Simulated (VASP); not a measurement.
# H6C2O in VASP: further runs, part 2 of 2

VASP 6.6.1.

## 4. Single point, PBEsol

Contents of INCAR:

```
SYSTEM = H6C2O
PREC     = Accurate       ! precision mode
ENCUT    = 520            ! plane-wave cutoff, eV
EDIFF    = 1E-6           ! SCF threshold, eV
ISMEAR   = -1             ! smearing method
SIGMA    = 0.05           ! smearing width, eV
LREAL    = Auto         
LASPH    = .TRUE.         ! aspherical terms in the spheres
NELM     = 120            ! most SCF steps
ALGO     = Normal         ! electronic algorithm
ISIF     = 2              ! what is computed and relaxed
LWAVE    = .FALSE.        ! write WAVECAR
LCHARG   = .TRUE.         ! write CHGCAR
GGA      = PS             ! functional
LELF     = .TRUE.         ! ELF
LVHAR    = .TRUE.       
NBANDS   = 64             ! bands
GGA_COMPAT= .FALSE.
```

Contents of KPOINTS:

```
regular mesh
0
G
  1 1 1
  0 0 0
```

Contents of POSCAR:

```
H6C2O
1.0
    7.5290720000      0.0000000000      0.0000000000
    0.0000000000      7.5290720000      0.0000000000
    0.0000000000      0.0000000000      7.5290720000
C O H
8 4 24
Direct
   -0.0120599192      0.4878024808      0.0083410014
    0.1059227485      0.5796331872      0.1445330846
    0.3019495630      0.9919150727      0.5261870254
    0.1274393445      1.0789908770      0.4671757688
    0.5676662409      0.4405987883      0.5598299498
    0.7606647937      0.5057861048      0.5628050841
    0.7561622468      0.9698273572      1.0756305691
    0.6465338623      0.8067926565      1.0385609276
    0.2764351304      0.6541045165      0.0809528717
    0.1575492969      1.2377753859      0.3661673045
    0.8307796764      0.4985474970      0.3862096152
    0.5959167345      0.7219880485      1.2099499115
    0.2657963691      0.6765242782     -0.0465528819
    0.0251823864      0.6943618018      0.2045936073
    0.1492481411      0.4850929836      0.2506417790
   -0.1422751702      0.4697126020      0.0542696364
   -0.0541102542      0.5810543451     -0.1026952591
    0.0466989823      0.3564184271     -0.0407088682
    0.0895063827      1.3299779840      0.4058800341
    0.0611363525      0.9880766182      0.3802593467
    0.0437371299      1.0870131140      0.5883195167
    0.2921741219      0.8467577412      0.5695256998
    0.3955733190      1.0092877316      0.4112459012
    0.3546386593      1.0723499523      0.6416992692
    0.7439429454      0.5846537262      0.3315548052
    0.7828853277      0.6425758712      0.6245125561
    0.8342329573      0.4060128526      0.6261462236
    0.5034086538      0.4509586308      0.6908819573
    0.4729002459      0.5135559867      0.4579448835
    0.5986926410      0.3047653150      0.5188421628
    0.4867133692      0.6580359439      1.1746334741
    0.5274753648      0.8667469245      0.9628012589
    0.6979080556      0.6872692943      0.9498116102
    0.7726715856      1.0467558286      0.9497452010
    0.7002722248      1.0637831595      1.1766655970
    0.8961130934      0.9581393298      1.1240827555
```

Potentials or basis: VASP PAW PBE potentials, release 64 (C, O, H).

Command:

```sh
$ cat potpaw_PBE.64/C/POTCAR potpaw_PBE.64/O/POTCAR potpaw_PBE.64/H/POTCAR > POTCAR
$ mpirun -np 1 vasp_gam > vasp.out
```

OUTCAR:

```text
SYSTEM = H6C2O
   PREC = Accurate
   ENCUT = 520
   EDIFF = 1E-6
   ISMEAR = -1
   LREAL = Auto
   LASPH = .TRUE.
   NELM = 120
   ISIF = 2
   GGA = PS

 ion  position               nearest neighbor table
   1  0.988  0.488  0.008-  16 1.05  17 1.14  18 1.14   2 1.52
   2  0.106  0.580  0.145-  15 1.12  14 1.15   9 1.48   1 1.52
   3  0.302  0.992  0.526-  23 1.12  24 1.13  22 1.14   4 1.53
   4  0.127  0.079  0.467-  20 1.07  21 1.11  10 1.43   3 1.53
   5  0.568  0.441  0.560-  30 1.09  28 1.10  29 1.18   6 1.53
   6  0.761  0.506  0.563-  27 1.05  26 1.14  11 1.43   5 1.53
   7  0.756  0.970  0.076-  34 1.12  36 1.12  35 1.12   8 1.51
   8  0.647  0.807  0.039-  32 1.15  33 1.19  12 1.49   7 1.51
   9  0.276  0.654  0.081-  13 0.98   2 1.48
  10  0.158  0.238  0.366-  19 0.91   4 1.43
  11  0.831  0.499  0.386-  25 1.01   6 1.43
  12  0.596  0.722  0.210-  31 0.99   8 1.49
  13  0.266  0.677  0.953-   9 0.98
  14  0.025  0.694  0.205-   2 1.15
  15  0.149  0.485  0.251-   2 1.12
  16  0.858  0.470  0.054-   1 1.05
  17  0.946  0.581  0.897-   1 1.14
[... 17 lines left out ...]
  35  0.700  0.064  0.177-   7 1.12
  36  0.896  0.958  0.124-   7 1.12

  LATTYP: Found a simple cubic cell.
 ALAT       =     7.5290720000

  Lattice vectors:

 A1 = (   7.5290720000,   0.0000000000,   0.0000000000)
 A2 = (   0.0000000000,   7.5290720000,   0.0000000000)
 A3 = (   0.0000000000,   0.0000000000,   7.5290720000)

Analysis of symmetry for initial positions (statically):
=====================================================================
 Subroutine PRICEL returns:
 Original cell was already a primitive cell.

 Routine SETGRP: Setting up the symmetry group for a
 simple cubic supercell.

 Subroutine GETGRP returns: Found  1 space group operations
 (whereof  1 operations were pure point group operations)
 out of a pool of 48 trial point group operations.

The static configuration has the point symmetry C_1 .

Analysis of symmetry for dynamics (positions and initial velocities):
=====================================================================
 Subroutine PRICEL returns:
 Original cell was already a primitive cell.

 Routine SETGRP: Setting up the symmetry group for a
 simple cubic supercell.

 Subroutine GETGRP returns: Found  1 space group operations
 (whereof  1 operations were pure point group operations)
 out of a pool of 48 trial point group operations.

The dynamic configuration has the point symmetry C_1 .

 Subroutine INISYM returns: Found  1 space group operations
 (whereof  1 operations are pure point group operations),
 and found     1 'primitive' translations

----------------------------------------------------------------------------------------

                                     Primitive cell

  volume of cell :     426.7999

  direct lattice vectors                    reciprocal lattice vectors
     7.529072000  0.000000000  0.000000000     0.132818493  0.000000000  0.000000000
     0.000000000  7.529072000  0.000000000     0.000000000  0.132818493  0.000000000
     0.000000000  0.000000000  7.529072000     0.000000000  0.000000000  0.132818493

  length of vectors
     7.529072000  7.529072000  7.529072000     0.132818493  0.132818493  0.132818493

[... 99 lines left out ...]
 ===========================================

 Found      1 irreducible k-points:

 Following reciprocal coordinates:
            Coordinates               Weight
  0.000000  0.000000  0.000000      1.000000
   k-points           NKPTS =      1   k-points in BZ     NKDIM =      1   number of bands    NBANDS=     64
   number of dos      NEDOS =    301   number of ions     NIONS =     36
   total plane-waves  NPLWV = 175616
   dimension x,y,z NGX =    56 NGY =   56 NGZ =   56
   dimension x,y,z NGXF=   112 NGYF=  112 NGZF=  112
   ions per type =               8   4  24
   NGX,Y,Z   is equivalent  to a cutoff of  12.37, 12.37, 12.37 a.u.
   NGXF,Y,Z  is equivalent  to a cutoff of  24.73, 24.73, 24.73 a.u.
 SYSTEM =  H6C2O
   PREC   = accura    normal or accurate (medium, high low for compatibility)
   ISTART =      0    job   : 0-new  1-cont  2-samecut
   ICHARG =      2    charge: 1-file 2-atom 10-const
   ISPIN  =      1    spin polarized calculation?
   LNONCOLLINEAR =      F non collinear calculations
   LSORBIT =      F    spin-orbit coupling
   LASPH  =      T    aspherical Exc in radial PAW
   ENCUT  =  520.0 eV  38.22 Ry    6.18 a.u.  14.00 14.00 14.00*2*pi/ulx,y,z
   NELM   =    120;   NELMIN=  2; NELMDL= -5     # of ELM steps
   EDIFF  = 0.1E-05   stopping-criterion for ELM
   LREAL  =      T    real-space projection
   EDIFFG = 0.1E-04   stopping-criterion for IOM
   NSW    =      0    number of steps for IOM
   IBRION =     -1    ionic relax: 0-MD 1-quasi-New 2-CG
   NFREE  =      0    steps in history (QN), initial steepest desc. (CG)
   ISIF   =      2    stress and relaxation
   ISYM   =      2    0-nonsym 1-usesym 2-fastsym
   POTIM  = 0.5000    time-step for ionic-motion
   TEBEG  =    0.0;   TEEND  =   0.0 temperature during run
   PSTRESS=    0.0 pullay stress
   NELECT =      80.0000    total number of electrons
   NUPDOWN=      -1.0000    fix difference up-down
   EMIN   =  10.00;   EMAX   =-10.00  energy-range for DOS
   EFERMI =   0.00;   METHOD = LEGACY
   ISMEAR =    -1;   SIGMA  =   0.05  broadening in eV -4-tet -1-fermi 0-gaus
   EFERMI_NEDOS =   21; number of points for ismear=-14 and -15
   IALGO  =     38    algorithm
   IMIX   =      4    mixing-type and parameters
     AMIX     =   0.40;   BMIX     =  1.00
     AMIX_MAG =   1.60;   BMIX_MAG =  1.00
  volume/ion in A,a.u.               =      11.86        80.01
  Fermi-wavevector in a.u.,A,eV,Ry     =   0.936907  1.770498 11.943135  0.877796
  Thomas-Fermi vector in A             =   2.063965
   LORBIT       =      0    0 simple, 1 ext, 2 COOP (PROOUT), +10 PAW based schemes
   GGA     = PS    functional components
   LHFCALC =     F    Hartree Fock is set to
   AEXX    =    0.0000 exact exchange contribution
   IVDW    =     0    specifies the selected vdW correction
   LEPSILON=     F    determine dielectric tensor
   LRPA    =     F    only Hartree local field effects (RPA)
 non-spin polarized calculation
  energy-cutoff  :      520.00
  volume of cell :      426.80
 maximum number of plane-waves:      5730
 NGX is ok and might be reduce to    54

 number of electron      79.9999983 magnetization

 Free energy of the ion-electron system (eV)
  ---------------------------------------------------
  ext. energy  EPLUGINS =         0.00000000
  ---------------------------------------------------
  free energy    TOTEN  =      -188.44363782 eV

  energy without entropy =     -188.44363782  energy(sigma->0) =     -188.44363782

 E-fermi :  -1.8856     XC(G=0):  -6.1039

 val. band max:       -3.1042952290   @ k =   0.0000   0.0000   0.0000
 cond. band min:       1.4827145802   @ k =   0.0000   0.0000   0.0000
 fundamental gap:      4.5870098092
 Fermi energy:        -1.8855533506

 k-point     1 :       0.0000    0.0000    0.0000
  band No.  band energies     occupation
      1     -22.7446      2.00000
      2     -22.6946      2.00000
      3     -22.3127      2.00000
      4     -22.0229      2.00000
      5     -15.7508      2.00000
      6     -15.6254      2.00000
[... 44 lines left out ...]
     51       4.6585      0.00000
     52       4.9207      0.00000
 [bands above 52 left out]

------------------------ aborting loop because EDIFF is reached ----------------------------------------

  FORCE on cell =-STRESS in cart. coord.  units (eV):
  Direction    XX          YY          ZZ          XY          YZ          ZX
  --------------------------------------------------------------------------------------
  -------------------------------------------------------------------------------------
  Total       -1.0274285     -6.4682482     -3.7690328      2.7100133      0.1203222     -3.0846899
  in kB       -3.8568950    -24.2813544    -14.1486871     10.1732015      0.4516812    -11.5797117
  external PRESSURE =     -14.0956455 kB  Pullay stress =       0.0000000 kB

 VOLUME and BASIS-vectors are now :
 -----------------------------------------------------------------------------
  energy-cutoff  :      520.00
  volume of cell :      426.80
      direct lattice vectors                 reciprocal lattice vectors
     7.529072000  0.000000000  0.000000000     0.132818493  0.000000000  0.000000000
     0.000000000  7.529072000  0.000000000     0.000000000  0.132818493  0.000000000
     0.000000000  0.000000000  7.529072000     0.000000000  0.000000000  0.132818493

 POSITION                                       TOTAL-FORCE (eV/Angst)
 -----------------------------------------------------------------------------------
      7.43827      3.67270      0.06280         1.970753      0.260496     -1.634628
      0.79750      4.36410      1.08820        -0.121914      0.879251      0.624221
      2.27340      7.46820      3.96170         0.565221      0.683102      0.221451
      0.95950      0.59473      3.51740         0.556306     -0.525169      0.558207
      4.27400      3.31730      4.21500        -0.216350      1.199581     -0.923652
      5.72710      3.80810      4.23740        -0.864582      1.525365     -0.749486
[... 28 lines left out ...]
      5.27240      0.48023      1.33013        -0.418143     -0.584967     -0.505375
      6.74690      7.21390      0.93423        -0.349656     -0.663768     -0.142105
 -----------------------------------------------------------------------------------
    total drift:                                0.006336     -0.016836      0.005280

  FREE ENERGIE OF THE ION-ELECTRON SYSTEM (eV)
  ---------------------------------------------------
  free  energy   TOTEN  =      -188.4436378192 eV

  energy  without entropy=     -188.4436378191  energy(sigma->0) =     -188.44363782
```

It took 68 s on 1 thread of Intel Xeon (Emerald Rapids), shared host; peak memory 0.39 GiB.

What came out:

```yaml
Free_energy: -188.4436 eV
Pressure: -1.4 GPa
Largest_force: 3.974 eV/Å
Band_gap_on_the_k_mesh: 4.59 eV
```

Forces in eV/Å, atoms in the order of the input:
```
C    1.971  0.260 -1.635
C   -0.122  0.879  0.624
C    0.565  0.683  0.221
C    0.556 -0.525  0.558
C   -0.216  1.200 -0.924
C   -0.865  1.525 -0.749
C    1.482  0.868 -0.256
C   -0.777 -0.965  0.109
O   -1.050 -0.606 -0.434
O    2.284 -3.223 -0.433
O   -0.979  1.011  0.268
O    0.405  0.705 -1.400
H   -0.032  0.014  0.136
H    0.804 -0.926 -0.283
H   -0.351  0.655 -0.573
H   -1.467 -0.840  1.433
H    1.083 -0.474  0.104
H   -0.550  1.152  0.194
H   -2.478  2.700  1.364
H   -0.677 -0.798 -0.730
H   -0.173  0.745 -0.253
H   -0.123  1.149 -0.548
H   -0.161 -0.472  0.630
H   -0.038 -0.549 -0.617
H    0.614 -0.256 -0.977
H   -0.131 -0.822 -0.268
H    1.086 -1.004  1.632
H    0.045 -0.305  0.076
H    1.455 -0.957  1.199
H   -1.136 -0.468 -0.100
H   -0.455 -0.025  0.239
H    0.476 -0.951  0.891
H   -0.074  1.999  0.848
H   -0.207 -0.132  0.302
H   -0.418 -0.585 -0.505
H   -0.350 -0.664 -0.142
```

Stress tensor (GPa, compression positive):
```
-0.39  1.02 -1.16
 1.02 -2.43  0.05
-1.16  0.05 -1.41
```

Caveat: the k points lie up to 0.83 Å⁻¹ apart; the atoms stand as in a frame of molecular dynamics; the PAW data sets were made with another functional, which shifts forces and pressure a little.

## 5. Summary

```csv
cell,gap on the mesh (eV),pressure (GPa),largest force (eV/Å)
"as given, atomic positions A",4.65,-2.5,3.82
"as given, atomic positions B",4.36,-1.6,3.64
"as given, atomic positions C",4.59,-1.4,3.97
```

Alike in all rows: task single point; level PBEsol; potentials or basis VASP PAW PBE potentials, release 64 (C, O, H); no spin polarisation; k mesh 1 × 1 × 1; cutoff (eV) 520; smearing fermi-dirac 0.05 eV.

Caveats: all runs use coarse meshes; the PAW data sets were made with another functional, which shifts forces and pressure a little; the atoms stand as in a frame of molecular dynamics (at least some runs).

Total energies depend on the potentials used, so only differences within one code and one set of settings carry meaning.
